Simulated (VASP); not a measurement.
# Ge in VASP: single point with PBEsol

Aim: the single point of Ge with PBEsol.

Everything below comes from runs of VASP 6.6.1. Logs are shortened: lines on timing, memory, paths and dates and some standing lists are left out, and cuts for length are marked.

## 1. The cell of the first run

The cell holds a slab with vacuum, 2 atoms: a = 3.308 Å, b = 3.308 Å, c = 12.512 Å, α = 90.00°, β = 90.00°, γ = 120.00°.

## 2. Single point, PBEsol (C replaced by Ge, lengths x 1.347, strained)

The input, INCAR:

```
SYSTEM = Ge
ALGO = Normal ; EDIFF = 1E-6
ENCUT = 500 ; GGA = PS
GGA_COMPAT = .FALSE. ; ISIF = 2
ISMEAR = 0 ; LASPH = .TRUE.
LCHARG = .FALSE. ; LREAL = .FALSE.
LWAVE = .FALSE. ; NBANDS = 21
NELM = 120 ; PREC = Accurate
SIGMA = 0.1
```

The input, KPOINTS:

```
k-points
0
G
  6 6 2
  0 0 0
```

The input, POSCAR:

```
Ge
1.0
    3.3075790556      0.0000000000      0.0000000000
   -1.6537895278      2.8644474872      0.0000000000
    0.0000000000      0.0000000000     12.5121250474
Ge
2
Direct
    0.3333333300      0.6666666700      0.0000000000
    0.6666666700      0.3333333300      0.0000000000
```

Potentials or basis: VASP PAW PBE potentials, release 64 (Ge_d).

Launch:

```
$ cat potpaw_PBE.64/Ge_d/POTCAR > POTCAR
$ mpirun -np 1 vasp_std > vasp.out
```

OUTCAR:

```text
SYSTEM = Ge
   EDIFF = 1E-6
   ENCUT = 500
   GGA = PS
   ISIF = 2
   ISMEAR = 0
   LASPH = .TRUE.
   LREAL = .FALSE.
   NELM = 120
   PREC = Accurate

 ion  position               nearest neighbor table
   1  0.333  0.667  0.000-   2 1.91   2 1.91   2 1.91
   2  0.667  0.333  0.000-   1 1.91   1 1.91   1 1.91

  LATTYP: Found a hexagonal cell.
 ALAT       =     3.3075790556
 C/A-ratio  =     3.7828650010

  Lattice vectors:

 A1 = (   3.3075790556,   0.0000000000,   0.0000000000)
 A2 = (  -1.6537895278,   2.8644474872,   0.0000000000)
 A3 = (   0.0000000000,   0.0000000000,  12.5121250474)

Analysis of symmetry for initial positions (statically):
=====================================================================
 Subroutine PRICEL returns:
 Original cell was already a primitive cell.

 Routine SETGRP: Setting up the symmetry group for a
 hexagonal supercell.

 Subroutine GETGRP returns: Found 24 space group operations
 (whereof 24 operations were pure point group operations)
 out of a pool of 24 trial point group operations.

The static configuration has the point symmetry D_6h.

Analysis of symmetry for dynamics (positions and initial velocities):
=====================================================================
 Subroutine PRICEL returns:
 Original cell was already a primitive cell.

 Routine SETGRP: Setting up the symmetry group for a
 hexagonal supercell.

 Subroutine GETGRP returns: Found 24 space group operations
 (whereof 24 operations were pure point group operations)
 out of a pool of 24 trial point group operations.

The dynamic configuration has the point symmetry D_6h.

 Subroutine INISYM returns: Found 24 space group operations
 (whereof 24 operations are pure point group operations),
 and found     1 'primitive' translations

----------------------------------------------------------------------------------------

                                     Primitive cell

  volume of cell :     118.5447

  direct lattice vectors                    reciprocal lattice vectors
     3.307579056  0.000000000  0.000000000     0.302335933  0.174553732  0.000000000
    -1.653789528  2.864447487  0.000000000     0.000000000  0.349107465  0.000000000
     0.000000000  0.000000000 12.512125047     0.000000000  0.000000000  0.079922475

  length of vectors
     3.307579056  3.307579056 12.512125047     0.349107465  0.349107465  0.079922475

  position of ions in fractional coordinates (direct lattice)
     0.333333330  0.666666670  0.000000000
     0.666666670  0.333333330  0.000000000

  ion indices of the primitive-cell ions
   primitive index   ion index
                 1           1
                 2           2

----------------------------------------------------------------------------------------

 KPOINTS: k-points

Automatic generation of k-mesh.
 Grid dimensions read from file:
 generate k-points for:    6    6    2

 Generating k-lattice:

  Cartesian coordinates                     Fractional coordinates (reciprocal lattice)
     0.050389322  0.029092289  0.000000000     0.166666667  0.000000000  0.000000000
     0.000000000  0.058184577  0.000000000     0.000000000  0.166666667  0.000000000
     0.000000000  0.000000000  0.039961237     0.000000000  0.000000000  0.500000000

  Length of vectors
     0.058184577  0.058184577  0.039961237

  Shift w.r.t. Gamma in fractional coordinates (k-lattice)
     0.000000000  0.000000000  0.000000000

 Subroutine IBZKPT returns following result:
 ===========================================

 Found     14 irreducible k-points:

 Following reciprocal coordinates:
            Coordinates               Weight
  0.000000  0.000000  0.000000      1.000000
  0.166667  0.000000  0.000000      6.000000
  0.333333  0.000000  0.000000      6.000000
  0.500000  0.000000  0.000000      3.000000
  0.166667  0.166667  0.000000      6.000000
  0.333333  0.166667  0.000000     12.000000
  0.333333  0.333333  0.000000      2.000000
  0.000000  0.000000  0.500000      1.000000
  0.166667  0.000000  0.500000      6.000000
  0.333333  0.000000  0.500000      6.000000
  0.500000  0.000000  0.500000      3.000000
  0.166667  0.166667  0.500000      6.000000
  0.333333  0.166667  0.500000     12.000000
  0.333333  0.333333  0.500000      2.000000
   k-points           NKPTS =     14   k-points in BZ     NKDIM =     14   number of bands    NBANDS=     21
   number of dos      NEDOS =    301   number of ions     NIONS =      2
   total plane-waves  NPLWV =  55296
   dimension x,y,z NGX =    24 NGY =   24 NGZ =   96
   dimension x,y,z NGXF=    48 NGYF=   48 NGZF=  192
   ions per type =               2
   NGX,Y,Z   is equivalent  to a cutoff of  12.06, 12.06, 12.76 a.u.
   NGXF,Y,Z  is equivalent  to a cutoff of  24.13, 24.13, 25.51 a.u.
 SYSTEM =  Ge
   PREC   = accura    normal or accurate (medium, high low for compatibility)
   ISTART =      0    job   : 0-new  1-cont  2-samecut
   ICHARG =      2    charge: 1-file 2-atom 10-const
   ISPIN  =      1    spin polarized calculation?
   LNONCOLLINEAR =      F non collinear calculations
   LSORBIT =      F    spin-orbit coupling
   LASPH  =      T    aspherical Exc in radial PAW
   ENCUT  =  500.0 eV  36.75 Ry    6.06 a.u.   6.03  6.03 22.81*2*pi/ulx,y,z
   NELM   =    120;   NELMIN=  2; NELMDL= -5     # of ELM steps
   EDIFF  = 0.1E-05   stopping-criterion for ELM
   LREAL  =      F    real-space projection
   EDIFFG = 0.1E-04   stopping-criterion for IOM
   NSW    =      0    number of steps for IOM
   IBRION =     -1    ionic relax: 0-MD 1-quasi-New 2-CG
   NFREE  =      0    steps in history (QN), initial steepest desc. (CG)
   ISIF   =      2    stress and relaxation
   ISYM   =      2    0-nonsym 1-usesym 2-fastsym
   POTIM  = 0.5000    time-step for ionic-motion
   TEBEG  =    0.0;   TEEND  =   0.0 temperature during run
   PSTRESS=    0.0 pullay stress
   NELECT =      28.0000    total number of electrons
   NUPDOWN=      -1.0000    fix difference up-down
   EMIN   =  10.00;   EMAX   =-10.00  energy-range for DOS
   EFERMI =   0.00;   METHOD = LEGACY
   ISMEAR =     0;   SIGMA  =   0.10  broadening in eV -4-tet -1-fermi 0-gaus
   EFERMI_NEDOS =   21; number of points for ismear=-14 and -15
   IALGO  =     38    algorithm
   IMIX   =      4    mixing-type and parameters
     AMIX     =   0.40;   BMIX     =  1.00
     AMIX_MAG =   1.60;   BMIX_MAG =  1.00
  volume/ion in A,a.u.               =      59.27       399.99
  Fermi-wavevector in a.u.,A,eV,Ry     =   1.011968  1.912342 13.933444  1.024079
  Thomas-Fermi vector in A             =   2.145049
   LORBIT       =      0    0 simple, 1 ext, 2 COOP (PROOUT), +10 PAW based schemes
   GGA     = PS    functional components
   LHFCALC =     F    Hartree Fock is set to
   AEXX    =    0.0000 exact exchange contribution
   IVDW    =     0    specifies the selected vdW correction
   LEPSILON=     F    determine dielectric tensor
   LRPA    =     F    only Hartree local field effects (RPA)
 non-spin polarized calculation
 Gauss-broadening in eV      SIGMA  =   0.10
  energy-cutoff  :      500.00
  volume of cell :      118.54
 maximum number of plane-waves:      3054
   NGX = 13   NGY = 13   NGZ = 45

 number of electron      27.9999993 magnetization

 Free energy of the ion-electron system (eV)
  ---------------------------------------------------
  ext. energy  EPLUGINS =         0.00000000
  ---------------------------------------------------
  free energy    TOTEN  =        -2.93256257 eV

  energy without entropy =       -2.92600626  energy(sigma->0) =       -2.92928441

 E-fermi :  -0.6591     XC(G=0):  -4.0450

 val. band max:       -0.6604092713   @ k =   0.3333   0.3333   0.0000
 cond. band min:       0.1604117363   @ k =   0.5000   0.0000   0.5000
 fundamental gap:      0.8208210076
 Fermi energy:        -0.6591289515

 k-point     1 :       0.0000    0.0000    0.0000
  band No.  band energies     occupation
      1     -26.5471      2.00000
      2     -26.3513      2.00000
      3     -26.3513      2.00000
      4     -26.1746      2.00000
      5     -26.1745      2.00000
      6     -25.8139      2.00000
[... 13 lines left out ...]
     20       5.3424      0.00000
     21       7.3263      0.00000

 k-point     2 :       0.1667    0.0000    0.0000
  band No.  band energies     occupation
      1     -26.6085      2.00000
      2     -26.5399      2.00000
      3     -26.4517      2.00000
      4     -26.1989      2.00000
      5     -26.1480      2.00000
      6     -25.6296      2.00000
[... 13 lines left out ...]
     20       6.7284      0.00000
     21       7.8147      0.00000

 k-point     3 :       0.3333    0.0000    0.0000
  band No.  band energies     occupation
      1     -26.8246      2.00000
      2     -26.7588      2.00000
      3     -26.4176      2.00000
      4     -26.2438      2.00000
      5     -26.0852      2.00000
      6     -25.5594      2.00000
[... 13 lines left out ...]
     20       8.8987      0.00000
     21       9.3400      0.00000

 k-point     4 :       0.5000    0.0000    0.0000
  band No.  band energies     occupation
      1     -26.9169      2.00000
      2     -26.8399      2.00000
      3     -26.3891      2.00000
      4     -26.2647      2.00000
      5     -26.0453      2.00000
      6     -25.6148      2.00000
[... 13 lines left out ...]
     20       8.3079      0.00000
     21       8.4064      0.00000

 k-point     5 :       0.1667    0.1667    0.0000
  band No.  band energies     occupation
      1     -26.8477      2.00000
      2     -26.5947      2.00000
      3     -26.4695      2.00000
      4     -26.2440      2.00000
      5     -26.0865      2.00000
      6     -25.5464      2.00000
[... 13 lines left out ...]
     20       6.1223      0.00000
     21       7.4185      0.00000

 k-point     6 :       0.3333    0.1667    0.0000
  band No.  band energies     occupation
      1     -27.0348      2.00000
      2     -26.6603      2.00000
      3     -26.4360      2.00000
      4     -26.2895      2.00000
      5     -25.9914      2.00000
      6     -25.6599      2.00000
[... 13 lines left out ...]
     20       7.3416      0.00000
     21       7.9610      0.00000

 k-point     7 :       0.3333    0.3333    0.0000
  band No.  band energies     occupation
      1     -27.1302      2.00000
      2     -26.5251      2.00000
      3     -26.5251      2.00000
      4     -26.3191      2.00000
      5     -25.8263      2.00000
      6     -25.8263      2.00000
[... 13 lines left out ...]
     20       9.5750      0.00000
     21       9.5750      0.00000

 k-point     8 :       0.0000    0.0000    0.5000
  band No.  band energies     occupation
      1     -26.5471      2.00000
      2     -26.3513      2.00000
      3     -26.3513      2.00000
      4     -26.1746      2.00000
      5     -26.1746      2.00000
      6     -25.8139      2.00000
[... 13 lines left out ...]
     20       5.3424      0.00000
     21       5.4480      0.00000

 k-point     9 :       0.1667    0.0000    0.5000
  band No.  band energies     occupation
      1     -26.6085      2.00000
      2     -26.5399      2.00000
      3     -26.4517      2.00000
      4     -26.1989      2.00000
      5     -26.1480      2.00000
      6     -25.6296      2.00000
[... 13 lines left out ...]
     20       6.6595      0.00000
     21       6.7284      0.00000

 k-point    10 :       0.3333    0.0000    0.5000
  band No.  band energies     occupation
      1     -26.8246      2.00000
      2     -26.7588      2.00000
      3     -26.4176      2.00000
      4     -26.2438      2.00000
      5     -26.0851      2.00000
      6     -25.5594      2.00000
[... 13 lines left out ...]
     20       7.4289      0.00000
     21       9.4396      0.00000

 k-point    11 :       0.5000    0.0000    0.5000
  band No.  band energies     occupation
      1     -26.9169      2.00000
      2     -26.8399      2.00000
      3     -26.3891      2.00000
      4     -26.2648      2.00000
      5     -26.0453      2.00000
      6     -25.6148      2.00000
[... 13 lines left out ...]
     20       7.3852      0.00000
     21       8.6307      0.00000

 k-point    12 :       0.1667    0.1667    0.5000
  band No.  band energies     occupation
      1     -26.8477      2.00000
      2     -26.5947      2.00000
      3     -26.4695      2.00000
      4     -26.2440      2.00000
      5     -26.0865      2.00000
      6     -25.5464      2.00000
[... 13 lines left out ...]
     20       6.4377      0.00000
     21       6.9406      0.00000

 k-point    13 :       0.3333    0.1667    0.5000
  band No.  band energies     occupation
      1     -27.0348      2.00000
      2     -26.6603      2.00000
      3     -26.4360      2.00000
      4     -26.2895      2.00000
      5     -25.9914      2.00000
      6     -25.6599      2.00000
[... 13 lines left out ...]
     20       7.9747      0.00000
     21       8.7560      0.00000

 k-point    14 :       0.3333    0.3333    0.5000
  band No.  band energies     occupation
      1     -27.1302      2.00000
      2     -26.5251      2.00000
      3     -26.5251      2.00000
      4     -26.3191      2.00000
      5     -25.8264      2.00000
      6     -25.8264      2.00000
[... 13 lines left out ...]
     20       8.9171      0.00000
     21       8.9172      0.00000

------------------------ aborting loop because EDIFF is reached ----------------------------------------

  FORCE on cell =-STRESS in cart. coord.  units (eV):
  Direction    XX          YY          ZZ          XY          YZ          ZX
  --------------------------------------------------------------------------------------
  -------------------------------------------------------------------------------------
  Total       35.6659994     35.6659994     -0.0238758      0.0000000      0.0000000     -0.0000000
  in kB      482.0396989    482.0396989     -0.3226903      0.0000000      0.0000000     -0.0000000
  external PRESSURE =     321.2522358 kB  Pullay stress =       0.0000000 kB

 VOLUME and BASIS-vectors are now :
 -----------------------------------------------------------------------------
  energy-cutoff  :      500.00
  volume of cell :      118.54
      direct lattice vectors                 reciprocal lattice vectors
     3.307579056  0.000000000  0.000000000     0.302335933  0.174553732  0.000000000
    -1.653789528  2.864447487  0.000000000     0.000000000  0.349107465  0.000000000
     0.000000000  0.000000000 12.512125047     0.000000000  0.000000000  0.079922475

 POSITION                                       TOTAL-FORCE (eV/Angst)
 -----------------------------------------------------------------------------------
     -0.00000      1.90963      0.00000        -0.000000      0.000000      0.000000
      1.65379      0.95482      0.00000         0.000000     -0.000000      0.000000
 -----------------------------------------------------------------------------------
    total drift:                                0.000000     -0.000000      0.000000

  FREE ENERGIE OF THE ION-ELECTRON SYSTEM (eV)
  ---------------------------------------------------
  free  energy   TOTEN  =        -2.9325625664 eV

  energy  without entropy=       -2.9260062621  energy(sigma->0) =       -2.92928441
```

Wall time 62 s (1 thread of Intel Xeon 8259CL, shared host); peak memory 0.22 GiB.

Results:

| Property | Result |
| --- | --- |
| Free energy | -2.9326 eV |
| Band gap on the k mesh | zero (filled and empty bands touch) |

Caveat: the k points lie up to 0.37 Å⁻¹ apart; the cell differs from its parent crystal (C replaced by Ge, lengths x 1.347, strained); there is no dipole correction, which matters where the two faces differ; the PAW data sets were made with another functional, which shifts forces and pressure a little.

The gap in the log of VASP goes by the Fermi energy; the results here count the filled bands.